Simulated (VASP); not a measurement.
A run of VASP 6.6.1 is set up as follows.

INCAR

```
PREC = Accurate
ENCUT = 500
EDIFF = 1E-7
ISMEAR = 0
SIGMA = 0.1
LREAL = False
LASPH = True
NELM = 120
ALGO = Normal
ISIF = 3
LWAVE = False
LCHARG = False
GGA = PE
IBRION = 2
NSW = 90
EDIFFG = -0.04
GGA_COMPAT = False
NELMIN = 4
```

KPOINTS

```
regular mesh
0
Gamma
  6 4 4
```

POSCAR

```
NaH6
1.0
    3.4560870279      0.0000000000      0.0000000000
    0.1250320668      4.8182627758      0.0000000000
    0.0259839419      0.0961036344      4.9857303074
Na H
1 6
Direct
    0.4999953918      0.4845719186      0.4503743267
    0.5652429825      0.9382801209      0.1157661020
    0.4556561132      0.0744900805      0.0895860326
    0.9961381721      0.0682002108      0.4915948999
    0.9901863865      0.9028223449      0.4831999644
    0.9949584707      0.5193597744      0.0133824132
    0.9978224831      0.5122755498      0.8560962610
```

Potentials or basis: VASP PAW PBE potentials, release 64 (Na_pv, H).

Launch:

```console
$ cat potpaw_PBE.64/Na_pv/POTCAR potpaw_PBE.64/H/POTCAR > POTCAR
$ mpirun -np 1 vasp_std > vasp.out
```

(1) What does it give for the space group after relaxing (to 0.1 Å)?

(2) Predict the band gap on the k mesh.

(3) Predict the relaxed cell.

## Answers

(1) P1 (No. 1).

(2) zero (an odd number of electrons rules out a gap without spin polarisation).

(3) a = 3.294 Å, b = 5.394 Å, c = 5.792 Å, α = 87.68°, β = 89.89°, γ = 87.57°.

Caveat: an odd number of electrons without spin polarisation forces a metal; a magnetic or distorted state may lie lower.

The PBE cell relaxation behind this (7 atoms in its input) took 15 min of wall time on one MPI rank of Intel Xeon 8481C. The host was shared with other jobs, which can slow a run.
